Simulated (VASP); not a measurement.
# Ti2Mo3 in VASP: single point with PBE

Aim: the single point of Ti2Mo3 with PBE.

All numbers are computed with VASP 6.6.1; they aren't measurements. Logs are shortened: lines on timing, memory, paths and dates and some standing lists are left out, and cuts for length are marked.

## (1) The cell of the first run

The cell holds a slab with vacuum, 5 atoms: a = 2.848 Å, b = 2.848 Å, c = 23.501 Å, α = 90.00°, β = 90.00°, γ = 111.95°.

## (2) Single point, PBE

Input file INCAR:

```
SYSTEM = Ti2Mo3
PREC = Accurate ; ENCUT = 400
EDIFF = 1E-6 ; ISMEAR = -1
SIGMA = 0.05 ; LREAL = .False.
LASPH = .True. ; NELM = 120
ALGO = Normal ; ISIF = 2
LWAVE = .False. ; LCHARG = .True.
LDIPOL = .True. ; IDIPOL = 3
DIPOL = 0.5 0.5 0.500 ; GGA = PE
LELF = .True. ; LVHAR = .True.
LVACPOTAV = .True. ; NBANDS = 41
GGA_COMPAT = .False. ; NELMDL = -8
```

Input file KPOINTS:

```
regular mesh
0
Gamma
  10 10 1
  0 0 0
```

Input file POSCAR:

```
Ti2Mo3
1.0
    2.8479936316      0.0000000000      0.0000000000
   -1.0646527624      2.6415113517      0.0000000000
    0.0000000000      0.0000000000     23.5014430068
Mo Ti
3 2
Direct
    0.0000000000      0.0000000000      0.3191293402
    0.0000000000      0.0000000000      0.5000000000
    0.0000000000      0.0000000000      0.6808706598
    0.5000000000      0.5000000000      0.4095646701
    0.5000000000      0.5000000000      0.5904353299
```

Potentials or basis: VASP PAW PBE potentials, release 64 (Mo_sv, Ti_sv).

The run is started by

```
$ cat potpaw_PBE.64/Mo_sv/POTCAR potpaw_PBE.64/Ti_sv/POTCAR > POTCAR
$ mpirun -np 1 vasp_std > vasp.out
```

OUTCAR:

```text
SYSTEM = Ti2Mo3
   PREC = Accurate
   ENCUT = 400
   EDIFF = 1E-6
   ISMEAR = -1
   LREAL = .False.
   LASPH = .True.
   NELM = 120
   ISIF = 2
   GGA = PE
   NELMDL = -8

 ion  position               nearest neighbor table
   1  0.000  0.000  0.319-   4 2.66   4 2.66   4 3.18   4 3.18
   2  0.000  0.000  0.500-   4 2.66   5 2.66   4 2.66   5 2.66   4 3.18   5 3.18   4 3.18   5 3.18

   3  0.000  0.000  0.681-   5 2.66   5 2.66   5 3.18   5 3.18
   4  0.500  0.500  0.410-   1 2.66   1 2.66   2 2.66   2 2.66   1 3.18   1 3.18   2 3.18   2 3.18

   5  0.500  0.500  0.590-   3 2.66   3 2.66   2 2.66   2 2.66   3 3.18   3 3.18   2 3.18   2 3.18

  LATTYP: Found a base centered orthorhombic cell.
 ALAT       =     3.1871440000
 B/A-ratio  =     1.4812150595
 C/A-ratio  =     7.3738252826

  Lattice vectors:

 A1 = (   2.8479936316,   0.0000000000,   0.0000000000)
 A2 = (  -1.0646527624,   2.6415113517,   0.0000000000)
 A3 = (   0.0000000000,   0.0000000000,  23.5014430068)

Analysis of symmetry for initial positions (statically):
=====================================================================
 Subroutine PRICEL returns:
 Original cell was already a primitive cell.

 Routine SETGRP: Setting up the symmetry group for a
 base centered orthorhombic supercell.

 Subroutine GETGRP returns: Found  8 space group operations
 (whereof  8 operations were pure point group operations)
 out of a pool of  8 trial point group operations.

The static configuration has the point symmetry D_2h.

Analysis of symmetry for dynamics (positions and initial velocities):
=====================================================================
 Subroutine PRICEL returns:
 Original cell was already a primitive cell.

 Routine SETGRP: Setting up the symmetry group for a
 base centered orthorhombic supercell.

 Subroutine GETGRP returns: Found  8 space group operations
 (whereof  8 operations were pure point group operations)
 out of a pool of  8 trial point group operations.

The dynamic configuration has the point symmetry D_2h.

 Subroutine INISYM returns: Found  8 space group operations
 (whereof  8 operations are pure point group operations),
 and found     1 'primitive' translations

----------------------------------------------------------------------------------------

                                     Primitive cell

  volume of cell :     176.8015

  direct lattice vectors                    reciprocal lattice vectors
     2.847993632  0.000000000  0.000000000     0.351124381  0.141519567  0.000000000
    -1.064652762  2.641511352  0.000000000     0.000000000  0.378571154  0.000000000
     0.000000000  0.000000000 23.501443007     0.000000000  0.000000000  0.042550579

  length of vectors
     2.847993632  2.847993632 23.501443007     0.378571154  0.378571154  0.042550579

  position of ions in fractional coordinates (direct lattice)
     0.000000000  0.000000000  0.319129340
     0.000000000  0.000000000  0.500000000
     0.000000000  0.000000000  0.680870660
     0.500000000  0.500000000  0.409564670
     0.500000000  0.500000000  0.590435330

  ion indices of the primitive-cell ions
   primitive index   ion index
                 1           1
                 2           2
                 3           3
                 4           4
                 5           5

----------------------------------------------------------------------------------------

 KPOINTS: regular mesh

Automatic generation of k-mesh.
 Grid dimensions read from file:
 generate k-points for:   10   10    1

 Generating k-lattice:

  Cartesian coordinates                     Fractional coordinates (reciprocal lattice)
     0.035112438  0.014151957  0.000000000     0.100000000  0.000000000  0.000000000
     0.000000000  0.037857115  0.000000000     0.000000000  0.100000000  0.000000000
     0.000000000  0.000000000  0.042550579     0.000000000  0.000000000  1.000000000

  Length of vectors
     0.037857115  0.037857115  0.042550579

  Shift w.r.t. Gamma in fractional coordinates (k-lattice)
     0.000000000  0.000000000  0.000000000

 Subroutine IBZKPT returns following result:
 ===========================================

 Found     31 irreducible k-points:

 Following reciprocal coordinates:
            Coordinates               Weight
  0.000000  0.000000  0.000000      1.000000
  0.100000 -0.000000  0.000000      4.000000
  0.200000 -0.000000  0.000000      4.000000
  0.300000  0.000000  0.000000      4.000000
  0.400000 -0.000000  0.000000      4.000000
  0.500000 -0.000000  0.000000      2.000000
[... 16 lines left out ...]
  0.300000  0.300000  0.000000      2.000000
  0.400000  0.300000  0.000000      4.000000
 [... further k-points ...]
   k-points           NKPTS =     31   k-points in BZ     NKDIM =     31   number of bands    NBANDS=     41
   number of dos      NEDOS =    301   number of ions     NIONS =      5
   total plane-waves  NPLWV =  64000
   dimension x,y,z NGX =    20 NGY =   20 NGZ =  160
   dimension x,y,z NGXF=    40 NGYF=   40 NGZF=  320
   ions per type =               3   2
   NGX,Y,Z   is equivalent  to a cutoff of  11.67, 11.67, 11.32 a.u.
   NGXF,Y,Z  is equivalent  to a cutoff of  23.35, 23.35, 22.64 a.u.
 SYSTEM =  Ti2Mo3
   PREC   = accura    normal or accurate (medium, high low for compatibility)
   ISTART =      0    job   : 0-new  1-cont  2-samecut
   ICHARG =      2    charge: 1-file 2-atom 10-const
   ISPIN  =      1    spin polarized calculation?
   LNONCOLLINEAR =      F non collinear calculations
   LSORBIT =      F    spin-orbit coupling
   LASPH  =      T    aspherical Exc in radial PAW
   ENCUT  =  400.0 eV  29.40 Ry    5.42 a.u.   4.64  4.64 38.32*2*pi/ulx,y,z
   NELM   =    120;   NELMIN=  2; NELMDL= -8     # of ELM steps
   EDIFF  = 0.1E-05   stopping-criterion for ELM
   LREAL  =      F    real-space projection
   EDIFFG = 0.1E-04   stopping-criterion for IOM
   NSW    =      0    number of steps for IOM
   IBRION =     -1    ionic relax: 0-MD 1-quasi-New 2-CG
   NFREE  =      0    steps in history (QN), initial steepest desc. (CG)
   ISIF   =      2    stress and relaxation
   ISYM   =      2    0-nonsym 1-usesym 2-fastsym
   POTIM  = 0.5000    time-step for ionic-motion
   TEBEG  =    0.0;   TEEND  =   0.0 temperature during run
   PSTRESS=    0.0 pullay stress
   NELECT =      66.0000    total number of electrons
   NUPDOWN=      -1.0000    fix difference up-down
   EMIN   =  10.00;   EMAX   =-10.00  energy-range for DOS
   EFERMI =   0.00;   METHOD = LEGACY
   ISMEAR =    -1;   SIGMA  =   0.05  broadening in eV -4-tet -1-fermi 0-gaus
   EFERMI_NEDOS =   21; number of points for ismear=-14 and -15
   IALGO  =     38    algorithm
   IMIX   =      4    mixing-type and parameters
     AMIX     =   0.40;   BMIX     =  1.00
     AMIX_MAG =   1.60;   BMIX_MAG =  1.00
  volume/ion in A,a.u.               =      35.36       238.62
  Fermi-wavevector in a.u.,A,eV,Ry     =   1.178766  2.227544 18.905138  1.389488
  Thomas-Fermi vector in A             =   2.315089
   LORBIT       =      0    0 simple, 1 ext, 2 COOP (PROOUT), +10 PAW based schemes
   GGA     = PE    functional components
   LHFCALC =     F    Hartree Fock is set to
   AEXX    =    0.0000 exact exchange contribution
   IVDW    =     0    specifies the selected vdW correction
   LEPSILON=     F    determine dielectric tensor
   LRPA    =     F    only Hartree local field effects (RPA)
 non-spin polarized calculation
  energy-cutoff  :      400.00
  volume of cell :      176.80
 maximum number of plane-waves:      3251
   NGX =  9   NGY =  9   NGZ = 77

 number of electron      66.0000001 magnetization

 dipolmoment           0.000000      0.000000     -0.000000 electrons x Angstroem

 Free energy of the ion-electron system (eV)
  ---------------------------------------------------
  ext. energy  EPLUGINS =         0.00000000
  ---------------------------------------------------
  free energy    TOTEN  =       -46.16469533 eV

  energy without entropy =      -46.09530370  energy(sigma->0) =      -46.12999952

 E-fermi :   2.2760     XC(G=0):  -6.6713

 val. band max:        2.2721004691   @ k =  -0.2000   0.2000   0.0000
 cond. band min:       2.2798346765   @ k =   0.5000   0.2000   0.0000
 fundamental gap:      0.0077342074
 Fermi energy:         2.2760371159

 k-point     1 :       0.0000    0.0000    0.0000
  band No.  band energies     occupation
      1     -58.3021      2.00000
      2     -58.3021      2.00000
      3     -58.0082      2.00000
      4     -54.0251      2.00000
      5     -54.0214      2.00000
      6     -32.4701      2.00000
[... 33 lines left out ...]
     40       4.0867      0.00000
     41       4.3597      0.00000

 k-point     2 :       0.1000   -0.0000    0.0000
  band No.  band energies     occupation
      1     -58.2940      2.00000
      2     -58.2940      2.00000
      3     -57.9998      2.00000
      4     -54.0188      2.00000
      5     -54.0155      2.00000
      6     -32.4570      2.00000
[... 33 lines left out ...]
     40       3.7468      0.00000
     41       4.2716      0.00000

 k-point     3 :       0.2000   -0.0000    0.0000
  band No.  band energies     occupation
      1     -58.2726      2.00000
      2     -58.2726      2.00000
      3     -57.9776      2.00000
      4     -54.0024      2.00000
      5     -54.0000      2.00000
      6     -32.4251      2.00000
[... 33 lines left out ...]
     40       3.8593      0.00000
     41       4.4976      0.00000

 k-point     4 :       0.3000    0.0000    0.0000
  band No.  band energies     occupation
      1     -58.2461      2.00000
      2     -58.2461      2.00000
      3     -57.9501      2.00000
      4     -53.9821      2.00000
      5     -53.9810      2.00000
      6     -32.4627      2.00000
[... 825 lines left out ...]
     40       3.9226      0.00000
     41       4.2234      0.00000

 k-point    23 :       0.3000    0.3000    0.0000
  band No.  band energies     occupation
      1     -58.1969      2.00000
      2     -58.1969      2.00000
      3     -57.8996      2.00000
      4     -53.9447      2.00000
      5     -53.9446      2.00000
      6     -32.4587      2.00000
[... 33 lines left out ...]
     40       4.9403      0.00000
     41       5.4690      0.00000

 k-point    24 :       0.4000    0.3000    0.0000
  band No.  band energies     occupation
      1     -58.1843      2.00000
      2     -58.1843      2.00000
      3     -57.8871      2.00000
      4     -53.9349      2.00000
      5     -53.9343      2.00000
      6     -32.5842      2.00000
[... 33 lines left out ...]
     40       5.1678      0.00000
     41       5.3556      0.00000

 [... further k-points ...]
[... 5 lines left out ...]
  --------------------------------------------------------------------------------------
  -------------------------------------------------------------------------------------
  Total       -7.4669938     -6.4868711     -0.8725025      1.2158918      0.0000000      0.0000000
  in kB      -67.6659753    -58.7840939     -7.9066265     11.0184238      0.0000000      0.0000000
  external PRESSURE =     -44.7855653 kB  Pullay stress =       0.0000000 kB

 VOLUME and BASIS-vectors are now :
 -----------------------------------------------------------------------------
  energy-cutoff  :      400.00
  volume of cell :      176.80
      direct lattice vectors                 reciprocal lattice vectors
     2.847993632  0.000000000  0.000000000     0.351124381  0.141519567  0.000000000
    -1.064652762  2.641511352  0.000000000     0.000000000  0.378571154  0.000000000
     0.000000000  0.000000000 23.501443007     0.000000000  0.000000000  0.042550579

 POSITION                                       TOTAL-FORCE (eV/Angst)
 -----------------------------------------------------------------------------------
      0.00000      0.00000      7.50000         0.000000      0.000000      0.158114
      0.00000      0.00000     11.75072         0.000000      0.000000      0.000000
      0.00000      0.00000     16.00144         0.000000      0.000000     -0.158114
      0.89167      1.32076      9.62536        -0.000000      0.000000     -0.236182
      0.89167      1.32076     13.87608         0.000000      0.000000      0.236182
 -----------------------------------------------------------------------------------
    total drift:                               -0.000000      0.000000     -0.000000

  FREE ENERGIE OF THE ION-ELECTRON SYSTEM (eV)
  ---------------------------------------------------
  free  energy   TOTEN  =       -46.1646953339 eV

  energy  without entropy=      -46.0953036994  energy(sigma->0) =      -46.12999952

 vacuum level on the upper side and lower side of the slab         7.033         7.033
```

Wall time 8.7 min (1 thread of Intel Xeon (Emerald Rapids), shared host); peak memory 0.31 GiB.

What came out:

```yaml
Free_energy: -46.1647 eV
Largest_force: 0.236 eV/Å
Band_gap_on_the_k_mesh: zero (bands 33 and 34 overlap by 1.53 eV)
```

Forces in eV/Å, atoms in the order of the input:
```
Mo   0.000  0.000  0.158
Mo   0.000  0.000  0.000
Mo   0.000  0.000 -0.158
Ti   0.000  0.000 -0.236
Ti   0.000  0.000  0.236
```
